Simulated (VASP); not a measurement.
# PbF2 (Fm-3m) in VASP: single point with PBE

Aim: the single point of PbF2 with PBE.

All numbers are computed with VASP 6.6.1; they aren't measurements. Logs are shortened: lines on timing, memory, paths and dates and some standing lists are left out, and cuts for length are marked.

### Step 1. The cell of the first run

It takes space group Fm-3m (No. 225, cubic). The conventional cell has a = 6.085 Å, b = 6.085 Å, c = 6.085 Å, α = 90.00°, β = 90.00°, γ = 90.00°. Within 3.5 Å of Pb (site symmetry m-3m) lie 8 F at 2.63 Å. F (site symmetry -43m) has 4 Pb at 2.63 Å and 6 F at 3.04 Å within 3.5 Å.

### Step 2. Single point, PBE (18.77 Å³/atom)

Contents of INCAR:

```
PREC = Accurate
ENCUT = 600
EDIFF = 1E-6
ISMEAR = 0
SIGMA = 0.02
LREAL = F
LASPH = T
NELM = 120
ALGO = Normal
ISIF = 2
LWAVE = F
LCHARG = F
GGA = PE
NBANDS = 21
GGA_COMPAT = F
```

Contents of KPOINTS:

```
Automatic mesh
0
Gamma
  6 6 6
```

Contents of POSCAR:

```
PbF2
1.0
    0.0000000000      3.0424000000      3.0424000000
    3.0424000000      0.0000000000      3.0424000000
    3.0424000000      3.0424000000      0.0000000000
Pb F
1 2
Direct
    0.0000000000      0.0000000000      0.0000000000
    0.2500000000      0.2500000000      0.2500000000
    0.7500000000      0.7500000000      0.7500000000
```

Potentials or basis: VASP PAW PBE potentials, release 64 (Pb_d, F).

Run with:

```
> cat potpaw_PBE.64/Pb_d/POTCAR potpaw_PBE.64/F/POTCAR > POTCAR
> mpirun -np 1 vasp_std > vasp.out
```

OUTCAR:

```text
PREC = Accurate
   ENCUT = 600
   EDIFF = 1E-6
   ISMEAR = 0
   LREAL = F
   LASPH = T
   NELM = 120
   ISIF = 2
   GGA = PE

 ion  position               nearest neighbor table
   1  0.000  0.000  0.000-   3 2.63   3 2.63   3 2.63   2 2.63   3 2.63   2 2.63   2 2.63   2 2.63

   2  0.250  0.250  0.250-   1 2.63   1 2.63   1 2.63   1 2.63
   3  0.750  0.750  0.750-   1 2.63   1 2.63   1 2.63   1 2.63

  LATTYP: Found a face centered cubic cell.
 ALAT       =     6.0848000000

  Lattice vectors:

 A1 = (   0.0000000000,   3.0424000000,   3.0424000000)
 A2 = (   3.0424000000,   0.0000000000,   3.0424000000)
 A3 = (   3.0424000000,   3.0424000000,   0.0000000000)

Analysis of symmetry for initial positions (statically):
=====================================================================
 Subroutine PRICEL returns:
 Original cell was already a primitive cell.

 Routine SETGRP: Setting up the symmetry group for a
 face centered cubic supercell.

 Subroutine GETGRP returns: Found 48 space group operations
 (whereof 48 operations were pure point group operations)
 out of a pool of 48 trial point group operations.

The static configuration has the point symmetry O_h .

Analysis of symmetry for dynamics (positions and initial velocities):
=====================================================================
 Subroutine PRICEL returns:
 Original cell was already a primitive cell.

 Routine SETGRP: Setting up the symmetry group for a
 face centered cubic supercell.

 Subroutine GETGRP returns: Found 48 space group operations
 (whereof 48 operations were pure point group operations)
 out of a pool of 48 trial point group operations.

The dynamic configuration has the point symmetry O_h .

 Subroutine INISYM returns: Found 48 space group operations
 (whereof 48 operations are pure point group operations),
 and found     1 'primitive' translations

----------------------------------------------------------------------------------------

                                     Primitive cell

  volume of cell :      56.3221

  direct lattice vectors                    reciprocal lattice vectors
     0.000000000  3.042400000  3.042400000    -0.164343939  0.164343939  0.164343939
     3.042400000  0.000000000  3.042400000     0.164343939 -0.164343939  0.164343939
     3.042400000  3.042400000  0.000000000     0.164343939  0.164343939 -0.164343939
[... 74 lines left out ...]
   LASPH  =      T    aspherical Exc in radial PAW
   ENCUT  =  600.0 eV  44.10 Ry    6.64 a.u.   8.59  8.59  8.59*2*pi/ulx,y,z
   NELM   =    120;   NELMIN=  2; NELMDL= -5     # of ELM steps
   EDIFF  = 0.1E-05   stopping-criterion for ELM
   LREAL  =      F    real-space projection
   EDIFFG = 0.1E-04   stopping-criterion for IOM
   NSW    =      0    number of steps for IOM
   IBRION =     -1    ionic relax: 0-MD 1-quasi-New 2-CG
   NFREE  =      0    steps in history (QN), initial steepest desc. (CG)
   ISIF   =      2    stress and relaxation
   ISYM   =      2    0-nonsym 1-usesym 2-fastsym
   POTIM  = 0.5000    time-step for ionic-motion
   TEBEG  =    0.0;   TEEND  =   0.0 temperature during run
   PSTRESS=    0.0 pullay stress
   NELECT =      28.0000    total number of electrons
   NUPDOWN=      -1.0000    fix difference up-down
   EMIN   =  10.00;   EMAX   =-10.00  energy-range for DOS
   EFERMI =   0.00;   METHOD = LEGACY
   ISMEAR =     0;   SIGMA  =   0.02  broadening in eV -4-tet -1-fermi 0-gaus
   EFERMI_NEDOS =   21; number of points for ismear=-14 and -15
   IALGO  =     38    algorithm
   IMIX   =      4    mixing-type and parameters
     AMIX     =   0.40;   BMIX     =  1.00
     AMIX_MAG =   1.60;   BMIX_MAG =  1.00
  volume/ion in A,a.u.               =      18.77       126.69
  Fermi-wavevector in a.u.,A,eV,Ry     =   1.296884  2.450756 22.883756  1.681909
  Thomas-Fermi vector in A             =   2.428312
   LORBIT       =      0    0 simple, 1 ext, 2 COOP (PROOUT), +10 PAW based schemes
   GGA     = PE    functional components
   LHFCALC =     F    Hartree Fock is set to
   AEXX    =    0.0000 exact exchange contribution
   IVDW    =     0    specifies the selected vdW correction
   LEPSILON=     F    determine dielectric tensor
   LRPA    =     F    only Hartree local field effects (RPA)
 non-spin polarized calculation
 Gauss-broadening in eV      SIGMA  =   0.02
  energy-cutoff  :      600.00
  volume of cell :       56.32
 maximum number of plane-waves:      1895
 NGX is ok and might be reduce to    36
   NGX = 17   NGY = 17   NGZ = 17

 number of electron      27.9999988 magnetization

 Free energy of the ion-electron system (eV)
  ---------------------------------------------------
  ext. energy  EPLUGINS =         0.00000000
  ---------------------------------------------------
  free energy    TOTEN  =       -14.33647122 eV

  energy without entropy =      -14.33647122  energy(sigma->0) =      -14.33647122

 E-fermi :   1.1035     XC(G=0):  -9.0204

 val. band max:        0.9906403443   @ k =   0.5000   0.0000   0.0000
 cond. band min:       5.3841967005   @ k =   0.5000   0.5000   0.0000
 fundamental gap:      4.3935563562
 Fermi energy:         1.1034706255

 k-point     1 :       0.0000    0.0000    0.0000
  band No.  band energies     occupation
      1     -19.5259      2.00000
      2     -19.0330      2.00000
      3     -13.4104      2.00000
      4     -13.4104      2.00000
      5     -13.4104      2.00000
      6     -13.3820      2.00000
[... 373 lines left out ...]
     20      15.9624      0.00000
     21      17.4775      0.00000

------------------------ aborting loop because EDIFF is reached ----------------------------------------

  FORCE on cell =-STRESS in cart. coord.  units (eV):
  Direction    XX          YY          ZZ          XY          YZ          ZX
  --------------------------------------------------------------------------------------
  -------------------------------------------------------------------------------------
  Total       -0.9655283     -0.9655283     -0.9655283     -0.0000000     -0.0000000      0.0000000
  in kB      -27.4660786    -27.4660786    -27.4660786     -0.0000000     -0.0000000      0.0000000
  external PRESSURE =     -27.4660786 kB  Pullay stress =       0.0000000 kB

 VOLUME and BASIS-vectors are now :
 -----------------------------------------------------------------------------
  energy-cutoff  :      600.00
  volume of cell :       56.32
      direct lattice vectors                 reciprocal lattice vectors
     0.000000000  3.042400000  3.042400000    -0.164343939  0.164343939  0.164343939
     3.042400000  0.000000000  3.042400000     0.164343939 -0.164343939  0.164343939
     3.042400000  3.042400000  0.000000000     0.164343939  0.164343939 -0.164343939

 POSITION                                       TOTAL-FORCE (eV/Angst)
 -----------------------------------------------------------------------------------
      0.00000      0.00000      0.00000        -0.000000      0.000000     -0.000000
      1.52120      1.52120      1.52120         0.000000      0.000000      0.000000
      4.56360      4.56360      4.56360        -0.000000     -0.000000     -0.000000
 -----------------------------------------------------------------------------------
    total drift:                                0.000000      0.000000      0.000000

  FREE ENERGIE OF THE ION-ELECTRON SYSTEM (eV)
  ---------------------------------------------------
  free  energy   TOTEN  =       -14.3364712158 eV

  energy  without entropy=      -14.3364712158  energy(sigma->0) =      -14.33647122
```

OSZICAR:

```text
N       E                     dE             d eps       ncg     rms          rms(c)
DAV:   1     0.311366035472E+03    0.31137E+03   -0.15482E+04   672   0.164E+03
DAV:   2     0.139478575596E+02   -0.29742E+03   -0.27757E+03   712   0.449E+02
DAV:   3    -0.155753740768E+02   -0.29523E+02   -0.29186E+02   780   0.148E+02
DAV:   4    -0.164129359980E+02   -0.83756E+00   -0.83669E+00   775   0.253E+01
DAV:   5    -0.164426744742E+02   -0.29738E-01   -0.29736E-01   879   0.508E+00    0.816E+00
DAV:   6    -0.143628129522E+02    0.20799E+01   -0.95662E+00   911   0.232E+01    0.289E+00
DAV:   7    -0.143477730847E+02    0.15040E-01   -0.51779E-01   727   0.422E+00    0.164E+00
DAV:   8    -0.143383681921E+02    0.94049E-02   -0.12077E-01   702   0.359E+00    0.549E-01
DAV:   9    -0.143352820667E+02    0.30861E-02   -0.22669E-02   852   0.100E+00    0.117E-01
DAV:  10    -0.143365451487E+02   -0.12631E-02   -0.24919E-03   682   0.523E-01    0.482E-02
DAV:  11    -0.143364632350E+02    0.81914E-04   -0.25128E-04   847   0.163E-01    0.189E-02
DAV:  12    -0.143364714093E+02   -0.81743E-05   -0.81368E-05   768   0.849E-02    0.109E-02
DAV:  13    -0.143364713597E+02    0.49625E-07   -0.19962E-05   766   0.417E-02    0.464E-03
DAV:  14    -0.143364712158E+02    0.14386E-06   -0.15978E-06   603   0.907E-03
   1 F= -.14336471E+02 E0= -.14336471E+02  d E =-.314709E-17
```

stdout:

```text
POSCAR found type information on POSCAR PbF
 POSCAR found :  2 types and       3 ions
 scaLAPACK will be used
 LDA part: xc-table for (Slater+PW92), standard interpolation
 POSCAR, INCAR and KPOINTS ok, starting setup
 FFT: planning ... GRIDC
 FFT: planning ... GRID_SOFT
 FFT: planning ... GRID
 WAVECAR not read
 entering main loop
```

It took 16 s on 1 thread of Intel Xeon 8259CL, shared host; peak memory 0.2 GiB.

What came out:

```
Free energy            : -14.3365 eV
Pressure               : -2.7 GPa
Band gap on the k mesh : 4.39 eV (least direct gap 4.55 eV)
```

Caveat: spin-orbit coupling is left out, which moves the levels of the heavy elements.
